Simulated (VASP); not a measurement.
# SiC (P6_3mc) in VASP: single point with HSE06

Aim: the single point of SiC with HSE06.

Program: VASP 6.6.1. These are calculated values, not measurements. Logs are shortened: lines on timing, memory, paths and dates and some standing lists are left out, and cuts for length are marked.

### Step 1. The cell of the first run

Symmetry: P6_3mc, No. 186, hexagonal system. The conventional cell has a = 3.077 Å, b = 3.077 Å, c = 15.098 Å, α = 90.00°, β = 90.00°, γ = 120.00°. Si (site symmetry 3m) has 4 C at 1.88 to 1.89 Å within 2.5 Å. Si (site symmetry 3m) has 4 C at 1.88 to 1.89 Å within 2.5 Å. Si (site symmetry 3m) has 4 C at 1.89 Å within 2.5 Å. Within 2.5 Å of C (site symmetry 3m) lie 4 Si at 1.88 to 1.89 Å. Within 2.5 Å of C (site symmetry 3m) lie 4 Si at 1.88 to 1.89 Å. Within 2.5 Å of C (site symmetry 3m) lie 4 Si at 1.89 Å.

### Step 2. Single point, HSE06

POSCAR reads:

```
SiC
1.0
    3.0766210100      0.0000000000      0.0000000000
   -1.5383105100      2.6644319500      0.0000000000
    0.0000000000      0.0000000000     15.0980843200
Si C
6 6
Direct
    0.3333333300      0.6666666700      0.8329861500
    0.6666666700      0.3333333300      0.3329861500
    0.6666666700      0.3333333300      0.6665006000
    0.3333333300      0.6666666700      0.1665006000
    0.0000000000      0.0000000000      0.4997294200
    0.0000000000      0.0000000000      0.9997294200
    0.0000000000      0.0000000000      0.8743664100
    0.0000000000      0.0000000000      0.3743664100
    0.3333333300      0.6666666700      0.7079967800
    0.6666666700      0.3333333300      0.2079967800
    0.6666666700      0.3333333300      0.5415216400
    0.3333333300      0.6666666700      0.0415216400
```

INCAR.step1 reads:

```
PREC = Accurate
ENCUT = 520
EDIFF = 1E-5
ISMEAR = 0
SIGMA = 0.1
LREAL = False
LASPH = True
NELM = 100
ALGO = Normal
ISIF = 2
LWAVE = True
GGA = PE
NBANDS = 36
KPAR = 4
```

INCAR.step2 reads:

```
PREC = Accurate
ENCUT = 520
EDIFF = 1E-6
ISMEAR = 0
SIGMA = 0.1
LREAL = False
LASPH = True
NELM = 100
ALGO = Normal
ISIF = 2
LWAVE = False
LCHARG = True
GGA = PE
LHFCALC = True
HFSCREEN = 0.2079
PRECFOCK = Fast
LVHAR = True
ISTART = 1
NBANDS = 36
KPAR = 4
```

KPOINTS reads:

```
regular mesh
0
Gamma
  6 6 2
```

Potentials or basis: VASP PAW PBE potentials, release 64 (Si, C).

Started as:

```console
$ cat potpaw_PBE.64/Si/POTCAR potpaw_PBE.64/C/POTCAR > POTCAR
$ cp INCAR.step1 INCAR
$ mpirun -np 4 vasp_std > vasp.out
$ cp INCAR.step2 INCAR
$ mpirun -np 4 vasp_std > vasp.out
```

OUTCAR:

```text
PREC = Accurate
   ENCUT = 520
   EDIFF = 1E-6
   ISMEAR = 0
   LREAL = False
   LASPH = True
   NELM = 100
   ISIF = 2
   GGA = PE
   LHFCALC = True
   HFSCREEN = 0.2079
   PRECFOCK = Fast
   ISTART = 1

 ion  position               nearest neighbor table
   1  0.333  0.667  0.833-   7 1.88   7 1.88   7 1.88   9 1.89   3 3.08   3 3.08   3 3.08   6 3.08
                             6 3.08   6 3.08
   2  0.667  0.333  0.333-   8 1.88   8 1.88   8 1.88  10 1.89   4 3.08   4 3.08   4 3.08   5 3.08
                             5 3.08   5 3.08
   3  0.667  0.333  0.667-   9 1.88   9 1.88   9 1.88  11 1.89   1 3.08   1 3.08   1 3.08   5 3.08
                             5 3.08   5 3.08
   4  0.333  0.667  0.167-  10 1.88  10 1.88  10 1.88  12 1.89   2 3.08   2 3.08   2 3.08   6 3.08
                             6 3.08   6 3.08
   5  0.000  0.000  0.500-  11 1.89  11 1.89  11 1.89   8 1.89   2 3.08   2 3.08   2 3.08   3 3.08
                             3 3.08   3 3.08
   6  0.000  0.000  1.000-  12 1.89  12 1.89  12 1.89   7 1.89   1 3.08   1 3.08   1 3.08   4 3.08
                             4 3.08   4 3.08
   7  0.000  0.000  0.874-   1 1.88   1 1.88   1 1.88   6 1.89
   8  0.000  0.000  0.374-   2 1.88   2 1.88   2 1.88   5 1.89
   9  0.333  0.667  0.708-   3 1.88   3 1.88   3 1.88   1 1.89
  10  0.667  0.333  0.208-   4 1.88   4 1.88   4 1.88   2 1.89
  11  0.667  0.333  0.542-   5 1.89   5 1.89   5 1.89   3 1.89
  12  0.333  0.667  0.042-   6 1.89   6 1.89   6 1.89   4 1.89

  LATTYP: Found a hexagonal cell.
 ALAT       =     3.0766210100
 C/A-ratio  =     4.9073591680

  Lattice vectors:

 A1 = (   3.0766210100,   0.0000000000,   0.0000000000)
 A2 = (  -1.5383105100,   2.6644319500,   0.0000000000)
 A3 = (   0.0000000000,   0.0000000000,  15.0980843200)

Analysis of symmetry for initial positions (statically):
=====================================================================
 Subroutine PRICEL returns:
 Original cell was already a primitive cell.

 Routine SETGRP: Setting up the symmetry group for a
 hexagonal supercell.

 Subroutine GETGRP returns: Found 12 space group operations
 (whereof  6 operations were pure point group operations)
 out of a pool of 24 trial point group operations.

The static configuration has the point symmetry C_3v.
 The point group associated with its full space group is C_6v.

Analysis of symmetry for dynamics (positions and initial velocities):
=====================================================================
 Subroutine PRICEL returns:
 Original cell was already a primitive cell.

 Routine SETGRP: Setting up the symmetry group for a
 hexagonal supercell.

 Subroutine GETGRP returns: Found 12 space group operations
 (whereof  6 operations were pure point group operations)
 out of a pool of 24 trial point group operations.

The dynamic configuration has the point symmetry C_3v.
 The point group associated with its full space group is C_6v.

 Subroutine INISYM returns: Found 12 space group operations
 (whereof  6 operations are pure point group operations),
 and found     1 'primitive' translations

----------------------------------------------------------------------------------------

                                     Primitive cell

  volume of cell :     123.7658

  direct lattice vectors                    reciprocal lattice vectors
     3.076621010  0.000000000  0.000000000     0.325031909  0.187657261  0.000000000
    -1.538310510  2.664431950  0.000000000     0.000000000  0.375314521  0.000000000
     0.000000000  0.000000000 15.098084320     0.000000000  0.000000000  0.066233568

  length of vectors
     3.076621010  3.076621010 15.098084320     0.375314521  0.375314521  0.066233568

  position of ions in fractional coordinates (direct lattice)
     0.333333330  0.666666670  0.832986150
     0.666666670  0.333333330  0.332986150
     0.666666670  0.333333330  0.666500600
[... 39 lines left out ...]

  Length of vectors
     0.062552420  0.062552420  0.033116784

  Shift w.r.t. Gamma in fractional coordinates (k-lattice)
     0.000000000  0.000000000  0.000000000

 Subroutine IBZKPT returns following result:
 ===========================================

 Found     14 irreducible k-points:

 Following reciprocal coordinates:
            Coordinates               Weight
  0.000000  0.000000  0.000000      1.000000
  0.166667  0.000000  0.000000      6.000000
  0.333333  0.000000  0.000000      6.000000
  0.500000  0.000000  0.000000      3.000000
  0.166667  0.166667  0.000000      6.000000
  0.333333  0.166667  0.000000     12.000000
  0.333333  0.333333  0.000000      2.000000
  0.000000  0.000000  0.500000      1.000000
  0.166667  0.000000  0.500000      6.000000
  0.333333  0.000000  0.500000      6.000000
  0.500000  0.000000  0.500000      3.000000
  0.166667  0.166667  0.500000      6.000000
  0.333333  0.166667  0.500000     12.000000
  0.333333  0.333333  0.500000      2.000000
   k-points           NKPTS =     14   k-points in BZ     NKDIM =     72   number of bands    NBANDS=     36
   number of dos      NEDOS =    301   number of ions     NIONS =     12
   total plane-waves  NPLWV =  64512
   dimension x,y,z NGX =    24 NGY =   24 NGZ =  112
   dimension x,y,z NGXF=    48 NGYF=   48 NGZF=  224
   ions per type =               6   6
   NGX,Y,Z   is equivalent  to a cutoff of  12.97, 12.97, 12.33 a.u.
   NGXF,Y,Z  is equivalent  to a cutoff of  25.94, 25.94, 24.66 a.u.
 SYSTEM =  unknown system
   PREC   = accura    normal or accurate (medium, high low for compatibility)
   ISTART =      1    job   : 0-new  1-cont  2-samecut
   ICHARG =      0    charge: 1-file 2-atom 10-const
   ISPIN  =      1    spin polarized calculation?
   LNONCOLLINEAR =      F non collinear calculations
   LSORBIT =      F    spin-orbit coupling
   LASPH  =      T    aspherical Exc in radial PAW
   ENCUT  =  520.0 eV  38.22 Ry    6.18 a.u.   5.72  5.72 28.07*2*pi/ulx,y,z
   NELM   =    100;   NELMIN=  2; NELMDL=  0     # of ELM steps
   EDIFF  = 0.1E-05   stopping-criterion for ELM
   LREAL  =      F    real-space projection
   EDIFFG = 0.1E-04   stopping-criterion for IOM
   NSW    =      0    number of steps for IOM
   IBRION =     -1    ionic relax: 0-MD 1-quasi-New 2-CG
   NFREE  =      0    steps in history (QN), initial steepest desc. (CG)
   ISIF   =      2    stress and relaxation
   ISYM   =      3    0-nonsym 1-usesym 2-fastsym
   POTIM  = 0.5000    time-step for ionic-motion
   TEBEG  =    0.0;   TEEND  =   0.0 temperature during run
   PSTRESS=    0.0 pullay stress
   NELECT =      48.0000    total number of electrons
   NUPDOWN=      -1.0000    fix difference up-down
   EMIN   =  10.00;   EMAX   =-10.00  energy-range for DOS
   EFERMI =   0.00;   METHOD = LEGACY
   ISMEAR =     0;   SIGMA  =   0.10  broadening in eV -4-tet -1-fermi 0-gaus
   EFERMI_NEDOS =   21; number of points for ismear=-14 and -15
   IALGO  =     38    algorithm
   IMIX   =      1    mixing-type and parameters
     AMIX     =   0.40;   BMIX     =  1.00
     AMIX_MAG =   1.60;   BMIX_MAG =  1.00
  volume/ion in A,a.u.               =      10.31        69.60
  Fermi-wavevector in a.u.,A,eV,Ry     =   1.193865  2.256077 19.392557  1.425313
  Thomas-Fermi vector in A             =   2.329869
   LORBIT       =      0    0 simple, 1 ext, 2 COOP (PROOUT), +10 PAW based schemes
   GGA     = PE    functional components
   LHFCALC =     T    Hartree Fock is set to
   PRECFOCK=fast      Normal, Fast or Accurate (Low or Medium for compatibility)
   ENCUT4O =  -1.0   cutoff for four orbital integrals eV
   NKREDX  =     1    reduce k-point grid by
   NKREDY  =     1    reduce k-point grid by
   NKREDZ  =     1    reduce k-point grid by
   AEXX    =    0.2500 exact exchange contribution
   HFSCREEN=    0.2079 screening length (either q_TF or 0.3 A-1)
   HFSCREENC=   0.2079 screening length for correlation (either q_TF or 0.3 A-1)
   ENCUTFOCK=  -1.0 apply spherical cutoff to Coloumb kernel
   IVDW    =     0    specifies the selected vdW correction
   LEPSILON=     F    determine dielectric tensor
   LRPA    =     F    only Hartree local field effects (RPA)
 non-spin polarized calculation
 Gauss-broadening in eV      SIGMA  =   0.10
  energy-cutoff  :      520.00
  volume of cell :      123.77
 maximum number of plane-waves:      3356
 NGX is ok and might be reduce to    24

 number of electron      47.9999998 magnetization

 Free energy of the ion-electron system (eV)
  ---------------------------------------------------
  ext. energy  EPLUGINS =         0.00000000
  ---------------------------------------------------
  free energy    TOTEN  =      -104.52882825 eV

  energy without entropy =     -104.52882825  energy(sigma->0) =     -104.52882825

 E-fermi :   8.0142     XC(G=0):  -9.3650

 val. band max:        7.5795349329   @ k =   0.0000   0.0000   0.0000
 cond. band min:      10.4982187237   @ k =   0.5000   0.0000   0.0000
 fundamental gap:      2.9186837908
 Fermi energy:         8.0142056957

 k-point     1 :       0.0000    0.0000    0.0000
  band No.  band energies     occupation
      1      -9.4919      2.00000
      2      -8.9224      2.00000
      3      -8.8869      2.00000
      4      -7.2592      2.00000
      5      -7.2300      2.00000
      6      -5.6315      2.00000
[... 535 lines left out ...]
     35      18.3642      0.00000
     36      18.3642      0.00000

------------------------ aborting loop because EDIFF is reached ----------------------------------------

  FORCE on cell =-STRESS in cart. coord.  units (eV):
  Direction    XX          YY          ZZ          XY          YZ          ZX
  --------------------------------------------------------------------------------------
  -------------------------------------------------------------------------------------
  Total       -0.8066738     -0.8066738     -1.0107620      0.0000000      0.0000000      0.0000000
  in kB      -10.4425861    -10.4425861    -13.0845569      0.0000000      0.0000000      0.0000000
  external PRESSURE =     -11.3232430 kB  Pullay stress =       0.0000000 kB

 VOLUME and BASIS-vectors are now :
 -----------------------------------------------------------------------------
  energy-cutoff  :      520.00
  volume of cell :      123.77
      direct lattice vectors                 reciprocal lattice vectors
     3.076621010  0.000000000  0.000000000     0.325031909  0.187657261  0.000000000
    -1.538310510  2.664431950  0.000000000     0.000000000  0.375314521  0.000000000
     0.000000000  0.000000000 15.098084320     0.000000000  0.000000000  0.066233568

 POSITION                                       TOTAL-FORCE (eV/Angst)
 -----------------------------------------------------------------------------------
     -0.00000      1.77629     12.57650         0.000000      0.000000      0.016361
      1.53831      0.88814      5.02745         0.000000      0.000000      0.016361
      1.53831      0.88814     10.06288        -0.000000      0.000000      0.002444
     -0.00000      1.77629      2.51384         0.000000     -0.000000      0.002444
      0.00000      0.00000      7.54496        -0.000000     -0.000000      0.000301
      0.00000      0.00000     15.09400         0.000000      0.000000      0.000301
      0.00000      0.00000     13.20126         0.000000      0.000000     -0.007653
      0.00000      0.00000      5.65222         0.000000      0.000000     -0.007653
     -0.00000      1.77629     10.68940        -0.000000      0.000000     -0.004703
      1.53831      0.88814      3.14035         0.000000     -0.000000     -0.004703
      1.53831      0.88814      8.17594         0.000000      0.000000     -0.006749
     -0.00000      1.77629      0.62690        -0.000000     -0.000000     -0.006749
 -----------------------------------------------------------------------------------
    total drift:                               -0.000001      0.000001      0.000123

  FREE ENERGIE OF THE ION-ELECTRON SYSTEM (eV)
  ---------------------------------------------------
  free  energy   TOTEN  =      -104.5288282539 eV

  energy  without entropy=     -104.5288282539  energy(sigma->0) =     -104.52882825
```

Run time: 37 min. Hardware: 4 MPI ranks of Intel Xeon Platinum 8488C (Sapphire Rapids), shared host; peak memory 0.4 GiB.

Results:

| Item | Value |
| --- | --- |
| Free energy | -104.5288 eV |
| Pressure | -1.1 GPa |
| Largest force | 0.016 eV/Å |
| Band gap on the k mesh | 2.92 eV (least direct gap 4.13 eV) |

Forces in eV/Å, atoms in the order of the input:
```
Si   0.000  0.000  0.016
Si   0.000  0.000  0.016
Si   0.000  0.000  0.002
Si   0.000  0.000  0.002
Si   0.000  0.000  0.000
Si   0.000  0.000  0.000
C    0.000  0.000 -0.008
C    0.000  0.000 -0.008
C    0.000  0.000 -0.005
C    0.000  0.000 -0.005
C    0.000  0.000 -0.007
C    0.000  0.000 -0.007
```

Caveat: the PAW data sets were made with another functional, which shifts forces and pressure a little.
